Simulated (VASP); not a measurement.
# CdS (F-43m) in VASP: notebook, part 2 of 2

VASP 6.6.1. Earlier steps stand in the parts before.

## (3) Vibrations by perturbation theory, PBE

INCAR

```
  PREC = Accurate
  ENCUT = 500
  EDIFF = 1E-8
  ISMEAR = 0
  SIGMA = 0.01
  LREAL = False
  LASPH = True
  NELM = 120
  ALGO = Normal
  ISIF = 2
  LWAVE = False
  LCHARG = False
  GGA = PE
  NBANDS = 16
  IBRION = 8
  NSW = 1
  GGA_COMPAT = False
```

KPOINTS

```
regular mesh
0
Gamma
  8 8 8
```

POSCAR

```
CdS
1.0
    0.0000000000      2.9632110598      2.9632110598
    2.9632110598      0.0000000000      2.9632110598
    2.9632110598      2.9632110598      0.0000000000
Cd S
1 1
Direct
    0.0000000000      0.0000000000      0.0000000000
    0.2500000000      0.2500000000      0.2500000000
```

Potentials or basis: VASP PAW PBE potentials, release 64 (Cd, S).

Launch:

```console
$ cat potpaw_PBE.64/Cd/POTCAR potpaw_PBE.64/S/POTCAR > POTCAR
$ mpirun -np 1 vasp_std > vasp.out
```

OUTCAR:

```text
PREC = Accurate
   ENCUT = 500
   EDIFF = 1E-8
   ISMEAR = 0
   LREAL = False
   LASPH = True
   NELM = 120
   ISIF = 2
   GGA = PE
   IBRION = 8
   NSW = 1

 ion  position               nearest neighbor table
   1  0.000  0.000  0.000-   2 2.57   2 2.57   2 2.57   2 2.57
   2  0.250  0.250  0.250-   1 2.57   1 2.57   1 2.57   1 2.57

  LATTYP: Found a face centered cubic cell.
 ALAT       =     5.9264221196

  Lattice vectors:

 A1 = (   0.0000000000,   2.9632110598,   2.9632110598)
 A2 = (   2.9632110598,   0.0000000000,   2.9632110598)
 A3 = (   2.9632110598,   2.9632110598,   0.0000000000)

Analysis of symmetry for initial positions (statically):
=====================================================================
 Subroutine PRICEL returns:
 Original cell was already a primitive cell.

 Routine SETGRP: Setting up the symmetry group for a
 face centered cubic supercell.

 Subroutine GETGRP returns: Found 24 space group operations
 (whereof 24 operations were pure point group operations)
 out of a pool of 48 trial point group operations.

The static configuration has the point symmetry T_d .

Analysis of symmetry for dynamics (positions and initial velocities):
=====================================================================
 Subroutine PRICEL returns:
 Original cell was already a primitive cell.

 Routine SETGRP: Setting up the symmetry group for a
 face centered cubic supercell.

 Subroutine GETGRP returns: Found 24 space group operations
 (whereof 24 operations were pure point group operations)
 out of a pool of 48 trial point group operations.

The dynamic configuration has the point symmetry T_d .

 Subroutine INISYM returns: Found 24 space group operations
 (whereof 24 operations are pure point group operations),
 and found     1 'primitive' translations

----------------------------------------------------------------------------------------

                                     Primitive cell

  volume of cell :      52.0377

  direct lattice vectors                    reciprocal lattice vectors
     0.000000000  2.963211060  2.963211060    -0.168735871  0.168735871  0.168735871
     2.963211060  0.000000000  2.963211060     0.168735871 -0.168735871  0.168735871
     2.963211060  2.963211060  0.000000000     0.168735871  0.168735871 -0.168735871

  length of vectors
     4.190613269  4.190613269  4.190613269     0.292259102  0.292259102  0.292259102

  position of ions in fractional coordinates (direct lattice)
     0.000000000  0.000000000  0.000000000
     0.250000000  0.250000000  0.250000000

  ion indices of the primitive-cell ions
   primitive index   ion index
                 1           1
                 2           2
[... 125 lines left out ...]
 cond. band min:       1.9619447028   @ k =   0.0000   0.0000   0.0000
 fundamental gap:      1.0437271630
 Fermi energy:         0.9757268568

 k-point     1 :       0.0000    0.0000    0.0000
  band No.  band energies     occupation
      1     -11.1708      2.00000
      2      -6.6503      2.00000
      3      -6.6503      2.00000
      4      -6.6503      2.00000
      5      -6.2329      2.00000
      6      -6.2329      2.00000
[... 433 lines left out ...]
      3      -6.4726      2.00000
      4      -6.2534      2.00000
      5      -6.2091      2.00000
      6      -5.7930      2.00000
[... 8 lines left out ...]
     15      13.0887      0.00000
     16      13.9316      0.00000

 [... further k-points ...]

------------------------ aborting loop because EDIFF is reached ----------------------------------------

  FORCE on cell =-STRESS in cart. coord.  units (eV):
  Direction    XX          YY          ZZ          XY          YZ          ZX
  --------------------------------------------------------------------------------------
  -------------------------------------------------------------------------------------
  Total        0.0946453      0.0946453      0.0946453      0.0000000     -0.0000000     -0.0000000
  in kB        2.9140164      2.9140164      2.9140164      0.0000000     -0.0000000     -0.0000000
  external PRESSURE =       2.9140164 kB  Pullay stress =       0.0000000 kB

 VOLUME and BASIS-vectors are now :
 -----------------------------------------------------------------------------
  energy-cutoff  :      500.00
  volume of cell :       52.04
      direct lattice vectors                 reciprocal lattice vectors
     0.000000000  2.963211060  2.963211060    -0.168735871  0.168735871  0.168735871
     2.963211060  0.000000000  2.963211060     0.168735871 -0.168735871  0.168735871
     2.963211060  2.963211060  0.000000000     0.168735871  0.168735871 -0.168735871

 POSITION                                       TOTAL-FORCE (eV/Angst)
 -----------------------------------------------------------------------------------
      0.00000      0.00000      0.00000        -0.000000      0.000000     -0.000000
      1.48161      1.48161      1.48161         0.000000     -0.000000      0.000000
 -----------------------------------------------------------------------------------
    total drift:                               -0.000000     -0.000000      0.000000

  FREE ENERGIE OF THE ION-ELECTRON SYSTEM (eV)
  ---------------------------------------------------
  free  energy   TOTEN  =        -6.1471025757 eV

  energy  without entropy=       -6.1471025757  energy(sigma->0) =       -6.14710258

[... ionic steps 2 to 3 ...]

--------------------------------------- Ionic step        4  -------------------------------------------

------------------------ aborting loop because EDIFF is reached ----------------------------------------

[... ionic steps 5 to 6 ...]

--------------------------------------- Ionic step        7  -------------------------------------------

 Free energy of the ion-electron system (eV)
  ---------------------------------------------------
  ---------------------------------------------------
  free energy    TOTEN  =        -0.10791814 eV

  energy without entropy =       -0.10791814

------------------------ aborting loop because EDIFF is reached ----------------------------------------

 INTERNAL STRAIN TENSOR  FOR ION    2  DIRECTION 1   (eV/Angst):
 -----------------------------------------------------------------------------
     0.01135  0.00000  0.00000
     0.00000 -0.00257 -5.35576
     0.00000 -5.35576 -0.00257

 INTERNAL STRAIN TENSOR FOR ION    2 for displacements in x,y,z  (eV/Angst):
          X           Y           Z          XY          YZ          ZX
  --------------------------------------------------------------------------------
  x     0.00000    -0.00000    -0.00000     0.00000    -5.35576     0.00000
  y     0.00000     0.00000     0.00000     0.00000     0.00000    -5.35576
  z    -0.00000    -0.00000     0.00000    -5.35576     0.00000     0.00000

 SECOND DERIVATIVES (NOT SYMMETRIZED)
 ------------------------------------
               1X          1Y          1Z          2X          2Y          2Z
  1X    -4.414846    0.000000    0.000000    4.414846    0.000000    0.000000
  1Y     0.000000   -4.414846    0.000000    0.000000    4.414846    0.000000
  1Z     0.000000    0.000000   -4.414846    0.000000    0.000000    4.414846
  2X     4.398663    0.000000    0.000000   -4.398663    0.000000    0.000000
  2Y     0.000000    4.398663    0.000000    0.000000   -4.398663    0.000000
  2Z     0.000000    0.000000    4.398663    0.000000    0.000000   -4.398663

 Eigenvectors and eigenvalues of the dynamical matrix
 ----------------------------------------------------

   1 f  =    6.566909 THz    41.261105 2PiTHz  219.048502 cm-1    27.158541 meV
             X         Y         Z           dx          dy          dz
      0.000000  0.000000  0.000000    -0.471784    0.000000    0.000000
      1.481606  1.481606  1.481606     0.881714    0.000000    0.000000
[... 21 lines left out ...]
   6 f/i=    0.005016 THz     0.031515 2PiTHz    0.167308 cm-1     0.020743 meV
             X         Y         Z           dx          dy          dz
      0.000000  0.000000  0.000000     0.000000    0.000000    0.881714
      1.481606  1.481606  1.481606     0.000000    0.000000    0.471784

--------------------------------------------------------------------------------------------------------

 ELASTIC MODULI CONTR FROM IONIC RELAXATION (kBar)
 Direction    XX          YY          ZZ          XY          YZ          ZX
 --------------------------------------------------------------------------------
 XX          -0.0000      0.0000      0.0000     -0.0000      0.0000     -0.0000
 YY           0.0000     -0.0000     -0.0000     -0.0000     -0.0000     -0.0000
 ZZ           0.0000     -0.0000     -0.0000      0.0000     -0.0000     -0.0000
 XY          -0.0000     -0.0000      0.0000   -204.0616      0.0000      0.0000
 YZ           0.0000     -0.0000     -0.0000      0.0000   -204.0616      0.0000
 ZX          -0.0000     -0.0000     -0.0000      0.0000      0.0000   -204.0616
 --------------------------------------------------------------------------------
```

OSZICAR:

```text
N       E                     dE             d eps       ncg     rms          rms(c)
DAV:   1     0.109138508101E+03    0.10914E+03   -0.88732E+03   928   0.993E+02
DAV:   2    -0.244359319183E+01   -0.11158E+03   -0.10504E+03  1128   0.252E+02
DAV:   3    -0.667448782457E+01   -0.42309E+01   -0.42237E+01  1184   0.517E+01
DAV:   4    -0.669975172491E+01   -0.25264E-01   -0.25262E-01  1136   0.392E+00
[... 42 lines left out ...]
RMM:   9    -0.107917915278E+00    0.40732E-07    0.86179E-09  5101   0.196E-04    0.277E-05
RMM:  10    -0.107918177729E+00   -0.26245E-06   -0.20662E-09  5314   0.467E-05    0.429E-05
RMM:  11    -0.107918126131E+00    0.51598E-07   -0.56539E-10  4981   0.216E-05    0.376E-06
RMM:  12    -0.107918140335E+00   -0.14204E-07   -0.11505E-08  4858   0.441E-06    0.261E-06
RMM:  13    -0.107918144283E+00   -0.39479E-08   -0.48809E-09  3997   0.290E-06    0.157E-07
 Linear response finished
```

It took 2.7 min on 1 thread of Intel Xeon (Emerald Rapids), shared host; peak memory 0.34 GiB.

What came out:

| Item | Value |
| --- | --- |
| Highest phonon frequency at Γ, LO-TO splitting left out | 219 cm⁻¹ |

Phonon frequencies in cm⁻¹ (negative: imaginary):
```tsv
q point	frequencies
(0.000, 0.000, 0.000)	0 0 0 219 219 219
```

## (4) Vibrations by perturbation theory, PBE

INCAR

```
PREC     = Accurate       # precision mode
ENCUT    = 500            # plane-wave cutoff, eV
EDIFF    = 1E-8           # SCF threshold, eV
ISMEAR   = 0              # smearing method
SIGMA    = 0.01           # smearing width, eV
LREAL    = False          # projectors in reciprocal space
LASPH    = True           # aspherical terms in the spheres
NELM     = 120            # most SCF steps
ALGO     = Normal         # electronic algorithm
ISIF     = 2              # what is computed and relaxed
LWAVE    = False          # write WAVECAR
LCHARG   = False          # write CHGCAR
GGA      = PE             # functional
NBANDS   = 16             # bands
IBRION   = 8              # ionic algorithm
NSW      = 1              # ionic steps
LEPSILON = True           # dielectric tensor by DFPT
GGA_COMPAT= False
```

KPOINTS

```
Automatic mesh
0
Gamma
  8 8 8
```

POSCAR is that of step 3.

Potentials or basis: VASP PAW PBE potentials, release 64 (Cd, S).

Launch:

```console
$ cat potpaw_PBE.64/Cd/POTCAR potpaw_PBE.64/S/POTCAR > POTCAR
$ mpirun -np 1 vasp_std > vasp.out
```

OUTCAR:

```text
PREC = Accurate
   ENCUT = 500
   EDIFF = 1E-8
   ISMEAR = 0
   LREAL = False
   LASPH = True
   NELM = 120
   ISIF = 2
   GGA = PE
   IBRION = 8
   NSW = 1
   LEPSILON = True

 ion  position               nearest neighbor table
   1  0.000  0.000  0.000-   2 2.57   2 2.57   2 2.57   2 2.57
   2  0.250  0.250  0.250-   1 2.57   1 2.57   1 2.57   1 2.57

  LATTYP: Found a face centered cubic cell.
 ALAT       =     5.9264221196

  Lattice vectors:

 A1 = (   0.0000000000,   2.9632110598,   2.9632110598)
 A2 = (   2.9632110598,   0.0000000000,   2.9632110598)
 A3 = (   2.9632110598,   2.9632110598,   0.0000000000)

Analysis of symmetry for initial positions (statically):
=====================================================================
 Subroutine PRICEL returns:
 Original cell was already a primitive cell.

 Routine SETGRP: Setting up the symmetry group for a
 face centered cubic supercell.

 Subroutine GETGRP returns: Found 24 space group operations
 (whereof 24 operations were pure point group operations)
 out of a pool of 48 trial point group operations.

The static configuration has the point symmetry T_d .

Analysis of symmetry for dynamics (positions and initial velocities):
=====================================================================
 Subroutine PRICEL returns:
 Original cell was already a primitive cell.

 Routine SETGRP: Setting up the symmetry group for a
 face centered cubic supercell.

 Subroutine GETGRP returns: Found 24 space group operations
[... 714 lines left out ...]
          XX          YY          ZZ          XY          YZ          ZX
  --------------------------------------------------------------------------------
  x     0.00000     0.00000    -0.00000     0.00000    -0.65480     0.00000
  y    -0.00000    -0.00000     0.00000     0.00000     0.00000    -0.65480
  z     0.00000    -0.00000     0.00000    -0.65480     0.00000     0.00000

 BORN EFFECTIVE CHARGES (including local field effects) (in |e|, cummulative output)
 ---------------------------------------------------------------------------------
 ion    1
    1     2.26370     0.00000     0.00000
    2     0.00000     2.26370     0.00000
    3     0.00000     0.00000     2.26370
 ion    2
    1    -2.26370     0.00000     0.00000
    2     0.00000    -2.26370     0.00000
    3     0.00000     0.00000    -2.26370

 INTERNAL STRAIN TENSOR FOR ION    2 for displacements in x,y,z  (eV/Angst):
          X           Y           Z          XY          YZ          ZX
  --------------------------------------------------------------------------------
  x     0.00000     0.00000     0.00000     0.00000    -5.35576     0.00000
  y     0.00000    -0.00000     0.00000     0.00000     0.00000    -5.35576
  z     0.00000     0.00000     0.00000    -5.35576     0.00000     0.00000

 SECOND DERIVATIVES (NOT SYMMETRIZED)
 ------------------------------------
               1X          1Y          1Z          2X          2Y          2Z
  1X    -4.414846    0.000000    0.000000    4.414846    0.000000    0.000000
  1Y     0.000000   -4.414846    0.000000    0.000000    4.414846    0.000000
  1Z     0.000000    0.000000   -4.414846    0.000000    0.000000    4.414846
  2X     4.398662    0.000000    0.000000   -4.398662    0.000000    0.000000
  2Y     0.000000    4.398662    0.000000    0.000000   -4.398662    0.000000
  2Z     0.000000    0.000000    4.398662    0.000000    0.000000   -4.398662

 Eigenvectors and eigenvalues of the dynamical matrix
 ----------------------------------------------------

   1 f  =    6.566909 THz    41.261104 2PiTHz  219.048494 cm-1    27.158540 meV
             X         Y         Z           dx          dy          dz
      0.000000  0.000000  0.000000    -0.471784    0.000000    0.000000
      1.481606  1.481606  1.481606     0.881714    0.000000    0.000000
[... 21 lines left out ...]
   6 f/i=    0.005016 THz     0.031516 2PiTHz    0.167315 cm-1     0.020744 meV
             X         Y         Z           dx          dy          dz
      0.000000  0.000000  0.000000     0.000000    0.000000    0.881714
      1.481606  1.481606  1.481606     0.000000    0.000000    0.471784

--------------------------------------------------------------------------------------------------------

 MACROSCOPIC STATIC DIELECTRIC TENSOR IONIC CONTRIBUTION
 ------------------------------------------------------
           4.043601     0.000000     0.000000
           0.000000     4.043601    -0.000000
           0.000000    -0.000000     4.043601
 ------------------------------------------------------

 ELASTIC MODULI CONTR FROM IONIC RELAXATION (kBar)
 Direction    XX          YY          ZZ          XY          YZ          ZX
 --------------------------------------------------------------------------------
 XX          -0.0000      0.0000      0.0000     -0.0000      0.0000      0.0000
 YY           0.0000     -0.0000      0.0000     -0.0000     -0.0000     -0.0000
 ZZ           0.0000      0.0000     -0.0000      0.0000     -0.0000      0.0000
 XY          -0.0000     -0.0000      0.0000   -204.0623     -0.0000      0.0000
 YZ           0.0000     -0.0000     -0.0000     -0.0000   -204.0623     -0.0000
 ZX           0.0000     -0.0000      0.0000      0.0000     -0.0000   -204.0623
 --------------------------------------------------------------------------------

 PIEZOELECTRIC TENSOR IONIC CONTR  for field in x, y, z        (C/m^2)
          XX          YY          ZZ          XY          YZ          ZX
  --------------------------------------------------------------------------------
  x    -0.00000     0.00000     0.00000     0.00000     0.85475     0.00000
  y    -0.00000     0.00000    -0.00000    -0.00000     0.00000     0.85475
  z     0.00000     0.00000    -0.00000     0.85475     0.00000    -0.00000
```

OSZICAR:

```text
N       E                     dE             d eps       ncg     rms          rms(c)
DAV:   1     0.109138508101E+03    0.10914E+03   -0.88732E+03   928   0.993E+02
DAV:   2    -0.244359319183E+01   -0.11158E+03   -0.10504E+03  1128   0.252E+02
DAV:   3    -0.667448782457E+01   -0.42309E+01   -0.42237E+01  1184   0.517E+01
DAV:   4    -0.669975172491E+01   -0.25264E-01   -0.25262E-01  1136   0.392E+00
[... 168 lines left out ...]
RMM:   9    -0.107917915294E+00    0.40730E-07    0.88710E-09  5102   0.196E-04    0.277E-05
RMM:  10    -0.107918177743E+00   -0.26245E-06   -0.14359E-09  5321   0.467E-05    0.429E-05
RMM:  11    -0.107918126058E+00    0.51685E-07    0.25493E-09  4970   0.216E-05    0.377E-06
RMM:  12    -0.107918140306E+00   -0.14248E-07   -0.66608E-09  4846   0.441E-06    0.260E-06
RMM:  13    -0.107918144286E+00   -0.39797E-08   -0.48037E-09  3981   0.290E-06    0.156E-07
 Linear response finished
```

Wall time 9.3 min (1 thread of Intel Xeon (Emerald Rapids), shared host); peak memory 0.33 GiB.

Results:

```yaml
Electronic_dielectric_tensor_diagonal: 6.70
Born_charges_mean_of_the_diagonal: Cd +2.26; S -2.26 e
Highest_phonon_frequency_at_Γ_LO-TO_splitting_left_out: 219 cm⁻¹
```

Phonon frequencies in cm⁻¹ (negative: imaginary):
| q point | frequencies |
| --- | --- |
| (0.000, 0.000, 0.000) | 0 0 0 219 219 219 |

Electronic dielectric tensor:
```
6.70 0.00 0.00
0.00 6.70 0.00
0.00 0.00 6.70
```

Born effective charge tensors (e):
atom 1, Cd
```
2.26 0.00 0.00
0.00 2.26 0.00
0.00 0.00 2.26
```
atom 2, S
```
-2.26  0.00  0.00
 0.00 -2.26  0.00
 0.00  0.00 -2.26
```
